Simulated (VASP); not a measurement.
# Si3Ge (P1) in VASP: single point with PBEsol

Aim: the single point of Si3Ge with PBEsol.

All numbers are computed with VASP 6.6.1; they aren't measurements. Logs are shortened: lines on timing, memory, paths and dates and some standing lists are left out, and cuts for length are marked.

### Step 1. The cell of the first run

The typed cell holds 64 atoms: a = 10.973 Å, b = 10.973 Å, c = 10.973 Å, α = 90.00°, β = 90.00°, γ = 90.00°.

### Step 2. Single point, PBEsol

INCAR reads:

```
SYSTEM = Si3Ge
PREC     = Accurate       ! precision mode
ENCUT    = 520            ! plane-wave cutoff, eV
EDIFF    = 1E-7           ! SCF threshold, eV
ISMEAR   = -1             ! smearing method
SIGMA    = 0.05           ! smearing width, eV
LREAL    = Auto         
LASPH    = .True.         ! aspherical terms in the spheres
NELM     = 80             ! most SCF steps
ALGO     = Normal         ! electronic algorithm
ISIF     = 2              ! what is computed and relaxed
LWAVE    = .False.        ! write WAVECAR
LCHARG   = .False.        ! write CHGCAR
GGA      = PS             ! functional
NBANDS   = 246            ! bands
ISYM     = 0
```

KPOINTS reads:

```
Automatic mesh
0
Gamma
  1 1 1
  0.25 0.25 0.25
```

POSCAR reads:

```
Si3Ge
1.0
   10.9728664404      0.0000000000      0.0000000000
    0.0000000000     10.9728664404      0.0000000000
    0.0000000000      0.0000000000     10.9728664404
Si Ge
48 16
Direct
    0.0004880000      0.0000780000      0.0003040000
    0.0004140000      0.9979580000      0.4959590000
    0.9985330000      0.4975180000      0.9984160000
    0.0002280000      0.5010070000      0.5004900000
    0.5005250000      0.5039420000      0.4997250000
    0.1239810000      0.1260970000      0.1231850000
    0.1254740000      0.6243500000      0.6255130000
    0.6263280000      0.1284110000      0.1252580000
    0.6242690000      0.1264090000      0.6274720000
    0.6255250000      0.6243800000      0.6249260000
    0.2484940000      0.2504080000      0.9994140000
    0.2511010000      0.7507380000      0.9989020000
    0.2486690000      0.7482120000      0.4998480000
    0.7508320000      0.2511210000      0.0008190000
    0.7550640000      0.7491220000      0.9996590000
    0.7478410000      0.7464570000      0.4980900000
    0.3721880000      0.3727920000      0.1260090000
    0.3743550000      0.8720330000      0.1255490000
    0.3740310000      0.8709720000      0.6241870000
    0.8758570000      0.3749230000      0.1248990000
    0.8772950000      0.3785210000      0.6279060000
    0.8774820000      0.8744150000      0.1238160000
    0.2510830000      0.4985610000      0.2515000000
    0.2473660000      0.5013610000      0.7519360000
    0.7546700000      0.4998570000      0.2501940000
    0.7498660000      0.5006180000      0.7499180000
    0.3768450000      0.1252120000      0.3723980000
    0.3753120000      0.1283300000      0.8763540000
    0.3742520000      0.6252730000      0.3754770000
    0.3727020000      0.6261760000      0.8729410000
    0.8791460000      0.1249670000      0.3742470000
    0.8775330000      0.1279610000      0.8787820000
    0.8756380000      0.6248640000      0.3758420000
    0.8762020000      0.6233900000      0.8745740000
    0.0004370000      0.2503510000      0.2483310000
    0.9986730000      0.2527730000      0.7526520000
    0.9987150000      0.7504010000      0.2513130000
    0.0019850000      0.7473490000      0.7511440000
    0.4984450000      0.2489390000      0.2471720000
    0.5017100000      0.2496780000      0.7521920000
    0.4981110000      0.7503480000      0.2516260000
    0.4979020000      0.7463810000      0.7468470000
    0.1225490000      0.3773480000      0.3729870000
    0.1250530000      0.3753840000      0.8756980000
    0.1240530000      0.8722220000      0.3758850000
    0.1234770000      0.8732140000      0.8774740000
    0.6278950000      0.3735510000      0.8737980000
    0.6247530000      0.8717670000      0.3750000000
    0.4991330000      0.0012520000      0.0027810000
    0.5004500000      0.9991850000      0.5006720000
    0.4981630000      0.4980180000      0.9980880000
    0.1211390000      0.1244460000      0.6248980000
    0.1251900000      0.6243630000      0.1249110000
    0.6279090000      0.6263030000      0.1268340000
    0.2499870000      0.2512450000      0.4965210000
    0.7529360000      0.2495360000      0.5021810000
    0.3771090000      0.3781870000      0.6276740000
    0.8763890000      0.8721790000      0.6223590000
    0.2486830000      0.9986770000      0.2496320000
    0.2512100000      0.9977760000      0.7525180000
    0.7504850000      0.9996520000      0.2497370000
    0.7519160000      0.0029550000      0.7512810000
    0.6240400000      0.3764800000      0.3730160000
    0.6245470000      0.8708420000      0.8745870000
```

Potentials or basis: VASP PAW PBE potentials, release 64 (Si, Ge_d).

Launch:

```console
$ cat potpaw_PBE.64/Si/POTCAR potpaw_PBE.64/Ge_d/POTCAR > POTCAR
$ mpirun -np 1 vasp_std > vasp.out
```

OUTCAR:

```text
SYSTEM = Si3Ge
   PREC = Accurate
   ENCUT = 520
   EDIFF = 1E-7
   ISMEAR = -1
   LREAL = Auto
   LASPH = .True.
   NELM = 80
   ISIF = 2
   GGA = PS
   ISYM = 0

 ion  position               nearest neighbor table
   1  0.000  0.000  0.000-  22 2.36   6 2.36  32 2.36  46 2.36
   2  0.000  0.998  0.496-  45 2.34  31 2.34  58 2.38  52 2.38
   3  0.999  0.498  0.998-  44 2.35  20 2.36  34 2.36  53 2.41
   4  0.000  0.501  0.500-  21 2.36  33 2.36  43 2.37   7 2.37
   5  0.501  0.504  0.500-  10 2.35  29 2.36  57 2.39  63 2.39
   6  0.124  0.126  0.123-   1 2.36  11 2.36  35 2.36  59 2.40
[... 56 lines left out ...]
  63  0.624  0.376  0.373-  25 2.39   5 2.39  39 2.40  56 2.44
  64  0.625  0.871  0.875-  15 2.39  42 2.40  62 2.43  49 2.43

IMPORTANT INFORMATION: All symmetrisations will be switched off!
NOSYMM: (Re-)initialisation of all symmetry stuff for point group C_1.

----------------------------------------------------------------------------------------

                                     Primitive cell

  volume of cell :    1321.1748

  direct lattice vectors                    reciprocal lattice vectors
    10.972866440  0.000000000  0.000000000     0.091133890  0.000000000  0.000000000
     0.000000000 10.972866440  0.000000000     0.000000000  0.091133890  0.000000000
     0.000000000  0.000000000 10.972866440     0.000000000  0.000000000  0.091133890

  length of vectors
    10.972866440 10.972866440 10.972866440     0.091133890  0.091133890  0.091133890

  position of ions in fractional coordinates (direct lattice)
     0.000488000  0.000078000  0.000304000
     0.000414000  0.997958000  0.495959000
     0.998533000  0.497518000  0.998416000
     0.000228000  0.501007000  0.500490000
     0.500525000  0.503942000  0.499725000
     0.123981000  0.126097000  0.123185000
[... 56 lines left out ...]
     0.624040000  0.376480000  0.373016000
     0.624547000  0.870842000  0.874587000

  ion indices of the primitive-cell ions
   primitive index   ion index
                 1           1
                 2           2
                 3           3
                 4           4
                 5           5
                 6           6
[... 56 lines left out ...]
                63          63
                64          64

----------------------------------------------------------------------------------------

 KPOINTS: Automatic mesh

Automatic generation of k-mesh.
 Grid dimensions read from file:
 generate k-points for:    1    1    1

 Generating k-lattice:

  Cartesian coordinates                     Fractional coordinates (reciprocal lattice)
     0.091133890  0.000000000  0.000000000     1.000000000  0.000000000  0.000000000
     0.000000000  0.091133890  0.000000000     0.000000000  1.000000000  0.000000000
     0.000000000  0.000000000  0.091133890     0.000000000  0.000000000  1.000000000

  Length of vectors
     0.091133890  0.091133890  0.091133890

  Shift w.r.t. Gamma in fractional coordinates (k-lattice)
     0.250000000  0.250000000  0.250000000

 Subroutine IBZKPT returns following result:
 ===========================================

 Found      4 irreducible k-points:

 Following reciprocal coordinates:
            Coordinates               Weight
  0.250000  0.250000  0.250000      2.000000
 -0.250000  0.250000  0.250000      2.000000
 -0.250000 -0.250000  0.250000      2.000000
  0.250000 -0.250000  0.250000      2.000000
   k-points           NKPTS =      4   k-points in BZ     NKDIM =      4   number of bands    NBANDS=    246
   number of dos      NEDOS =    301   number of ions     NIONS =     64
   total plane-waves  NPLWV = 592704
   dimension x,y,z NGX =    84 NGY =   84 NGZ =   84
   dimension x,y,z NGXF=   168 NGYF=  168 NGZF=  168
   ions per type =              48  16
   NGX,Y,Z   is equivalent  to a cutoff of  12.73, 12.73, 12.73 a.u.
   NGXF,Y,Z  is equivalent  to a cutoff of  25.45, 25.45, 25.45 a.u.
 SYSTEM =  Si3Ge
   PREC   = accura    normal or accurate (medium, high low for compatibility)
   ISTART =      0    job   : 0-new  1-cont  2-samecut
   ICHARG =      2    charge: 1-file 2-atom 10-const
   ISPIN  =      1    spin polarized calculation?
   LNONCOLLINEAR =      F non collinear calculations
   LSORBIT =      F    spin-orbit coupling
   LASPH  =      T    aspherical Exc in radial PAW
   ENCUT  =  520.0 eV  38.22 Ry    6.18 a.u.  20.40 20.40 20.40*2*pi/ulx,y,z
   NELM   =     80;   NELMIN=  2; NELMDL= -5     # of ELM steps
   EDIFF  = 0.1E-06   stopping-criterion for ELM
   LREAL  =      T    real-space projection
   EDIFFG = 0.1E-05   stopping-criterion for IOM
   NSW    =      0    number of steps for IOM
   IBRION =     -1    ionic relax: 0-MD 1-quasi-New 2-CG
   NFREE  =      0    steps in history (QN), initial steepest desc. (CG)
   ISIF   =      2    stress and relaxation
   ISYM   =      0    0-nonsym 1-usesym 2-fastsym
   POTIM  = 0.5000    time-step for ionic-motion
   TEBEG  =    0.0;   TEEND  =   0.0 temperature during run
   PSTRESS=    0.0 pullay stress
   NELECT =     416.0000    total number of electrons
   NUPDOWN=      -1.0000    fix difference up-down
   EMIN   =  10.00;   EMAX   =-10.00  energy-range for DOS
   EFERMI =   0.00;   METHOD = LEGACY
   ISMEAR =    -1;   SIGMA  =   0.05  broadening in eV -4-tet -1-fermi 0-gaus
   EFERMI_NEDOS =   21; number of points for ismear=-14 and -15
   IALGO  =     38    algorithm
   IMIX   =      4    mixing-type and parameters
     AMIX     =   0.40;   BMIX     =  1.00
     AMIX_MAG =   1.60;   BMIX_MAG =  1.00
  volume/ion in A,a.u.               =      20.64       139.31
  Fermi-wavevector in a.u.,A,eV,Ry     =   1.113745  2.104673 16.877053  1.240428
  Thomas-Fermi vector in A             =   2.250333
   LORBIT       =      0    0 simple, 1 ext, 2 COOP (PROOUT), +10 PAW based schemes
   GGA     = PS    functional components
   LHFCALC =     F    Hartree Fock is set to
   AEXX    =    0.0000 exact exchange contribution
   IVDW    =     0    specifies the selected vdW correction
   LEPSILON=     F    determine dielectric tensor
   LRPA    =     F    only Hartree local field effects (RPA)
 non-spin polarized calculation
  energy-cutoff  :      520.00
  volume of cell :     1321.17
 maximum number of plane-waves:     35613
 NGX is ok and might be reduce to    84

 number of electron     416.0000025 magnetization

 Free energy of the ion-electron system (eV)
  ---------------------------------------------------
  ext. energy  EPLUGINS =         0.00000000
  ---------------------------------------------------
  free energy    TOTEN  =      -354.30505760 eV

  energy without entropy =     -354.30488621  energy(sigma->0) =     -354.30497190

 E-fermi :   5.7577     XC(G=0):  -9.7211

 val. band max:        5.2561833956   @ k =  -0.2500  -0.2500   0.2500
 cond. band min:       6.2398295497   @ k =   0.2500  -0.2500   0.2500
 fundamental gap:      0.9836461541
 Fermi energy:         5.7577038898

 k-point     1 :       0.2500    0.2500    0.2500
  band No.  band energies     occupation
      1     -18.8313      2.00000
      2     -18.8267      2.00000
      3     -18.8027      2.00000
      4     -18.7951      2.00000
      5     -18.7942      2.00000
      6     -18.7929      2.00000
[... 212 lines left out ...]
    219       7.3452      0.00000
    220       7.3731      0.00000

 k-point     2 :      -0.2500    0.2500    0.2500
  band No.  band energies     occupation
      1     -18.8313      2.00000
      2     -18.8267      2.00000
      3     -18.8027      2.00000
      4     -18.7951      2.00000
      5     -18.7942      2.00000
      6     -18.7929      2.00000
[... 212 lines left out ...]
    219       7.3423      0.00000
    220       7.3781      0.00000

 k-point     3 :      -0.2500   -0.2500    0.2500
  band No.  band energies     occupation
      1     -18.8313      2.00000
      2     -18.8267      2.00000
      3     -18.8027      2.00000
      4     -18.7951      2.00000
      5     -18.7942      2.00000
      6     -18.7929      2.00000
[... 212 lines left out ...]
    219       7.3480      0.00000
    220       7.3727      0.00000

 k-point     4 :       0.2500   -0.2500    0.2500
  band No.  band energies     occupation
      1     -18.8313      2.00000
      2     -18.8267      2.00000
      3     -18.8027      2.00000
      4     -18.7951      2.00000
      5     -18.7942      2.00000
      6     -18.7929      2.00000
[... 212 lines left out ...]
    219       7.3254      0.00000
    220       7.3787      0.00000
 [bands above 220 left out]

------------------------ aborting loop because EDIFF is reached ----------------------------------------

  FORCE on cell =-STRESS in cart. coord.  units (eV):
  Direction    XX          YY          ZZ          XY          YZ          ZX
  --------------------------------------------------------------------------------------
  -------------------------------------------------------------------------------------
  Total        0.2149858      0.1785373      0.2260804     -0.4505284     -0.5025528     -0.4284005
  in kB        0.2607114      0.2165107      0.2741658     -0.5463519     -0.6094415     -0.5195176
  external PRESSURE =       0.2504627 kB  Pullay stress =       0.0000000 kB

 VOLUME and BASIS-vectors are now :
 -----------------------------------------------------------------------------
  energy-cutoff  :      520.00
  volume of cell :     1321.17
      direct lattice vectors                 reciprocal lattice vectors
    10.972866440  0.000000000  0.000000000     0.091133890  0.000000000  0.000000000
     0.000000000 10.972866440  0.000000000     0.000000000  0.091133890  0.000000000
     0.000000000  0.000000000 10.972866440     0.000000000  0.000000000  0.091133890

 POSITION                                       TOTAL-FORCE (eV/Angst)
 -----------------------------------------------------------------------------------
      0.00535      0.00086      0.00334         0.027165      0.014286      0.022282
      0.00454     10.95046      5.44209         0.007770      0.019568      0.015278
     10.95677      5.45920     10.95549         0.049451      0.036475      0.043316
      0.00250      5.49748      5.49181         0.039198      0.015170      0.021990
      5.49219      5.52969      5.48342         0.008555      0.013678      0.014577
      1.36043      1.38365      1.35169        -0.025278     -0.013656     -0.025670
[... 56 lines left out ...]
      6.84751      4.13106      4.09305        -0.023721      0.003239     -0.022948
      6.85307      9.55563      9.59673         0.019695     -0.029672      0.005506
 -----------------------------------------------------------------------------------
    total drift:                                0.000341     -0.010128      0.000402

  FREE ENERGIE OF THE ION-ELECTRON SYSTEM (eV)
  ---------------------------------------------------
  free  energy   TOTEN  =      -354.3050575955 eV

  energy  without entropy=     -354.3048862131  energy(sigma->0) =     -354.30497190
```

Run time: 44 min. Hardware: 1 thread of Intel Xeon Platinum 8259CL at 2.50GHz (Skylake/Cascade Lake), shared host; peak memory 1.6 GiB.

What came out:

| Quantity | Value |
| --- | --- |
| Free energy | -354.3051 eV |
| Pressure | 0.0 GPa |
| Largest force | 0.077 eV/Å |
| Band gap on the k mesh | 0.98 eV |

Forces on the atoms (eV/Å):
```
Si   0.027  0.014  0.022
Si   0.008  0.020  0.015
Si   0.049  0.036  0.043
Si   0.039  0.015  0.022
Si   0.009  0.014  0.015
Si  -0.025 -0.014 -0.026
Si  -0.031 -0.027 -0.045
Si  -0.041 -0.012 -0.027
Si  -0.027  0.002 -0.030
Si  -0.028 -0.037 -0.024
Si   0.018  0.021  0.056
Si   0.007  0.003 -0.010
Si   0.018  0.022  0.024
Si   0.033  0.038  0.039
Si   0.003  0.010 -0.007
Si   0.034  0.035  0.029
Si  -0.022 -0.010 -0.023
Si   0.014 -0.010 -0.011
Si  -0.003  0.003 -0.014
Si  -0.047 -0.037 -0.021
Si  -0.032 -0.045 -0.053
Si   0.003 -0.022 -0.028
Si   0.022  0.017  0.026
Si   0.010  0.032  0.029
Si   0.018 -0.003  0.010
Si   0.029  0.035  0.036
Si  -0.013 -0.020 -0.001
Si  -0.019 -0.027 -0.027
Si  -0.011 -0.035 -0.018
Si  -0.037 -0.008  0.000
Si  -0.033 -0.025 -0.023
Si  -0.033 -0.038 -0.037
Si  -0.006 -0.044 -0.032
Si  -0.047  0.004 -0.032
Si   0.025  0.042  0.025
Si   0.036  0.011  0.017
Si  -0.010  0.015  0.017
Si   0.004  0.015  0.035
Si   0.041  0.039  0.036
Si   0.047 -0.007  0.022
Si   0.003  0.001  0.006
Si   0.037  0.019  0.031
Si  -0.019 -0.008 -0.025
Si  -0.027 -0.016 -0.036
Si  -0.018 -0.011  0.010
Si  -0.013 -0.023 -0.002
Si  -0.015 -0.025 -0.024
Si  -0.009  0.005 -0.015
Ge  -0.017  0.017  0.004
Ge  -0.006  0.014  0.014
Ge   0.024  0.019  0.037
Ge  -0.003  0.011  0.009
Ge  -0.017 -0.038 -0.027
Ge  -0.031 -0.014 -0.021
Ge   0.015  0.017  0.007
Ge   0.023  0.008  0.037
Ge  -0.022 -0.017 -0.042
Ge  -0.007 -0.026 -0.003
Ge   0.024  0.033 -0.003
Ge   0.017  0.011 -0.001
Ge   0.029  0.005  0.032
Ge   0.006  0.019  0.003
Ge  -0.024  0.003 -0.023
Ge   0.020 -0.030  0.006
```

Levels at points of the mesh, in eV from the valence-band top:
| k point | band 206 | band 207 | band 208 | band 209 | band 210 | band 211 |
| --- | --- | --- | --- | --- | --- | --- |
| (0.25, 0.25, 0.25) | -0.51 | -0.02 | 0.00 | 0.99 | 1.06 | 1.11 |

Caveat: the PAW data sets were made with another functional, which shifts forces and pressure a little; a shifted mesh leaves out Γ, where band edges can lie. A k mesh can miss the band edges.
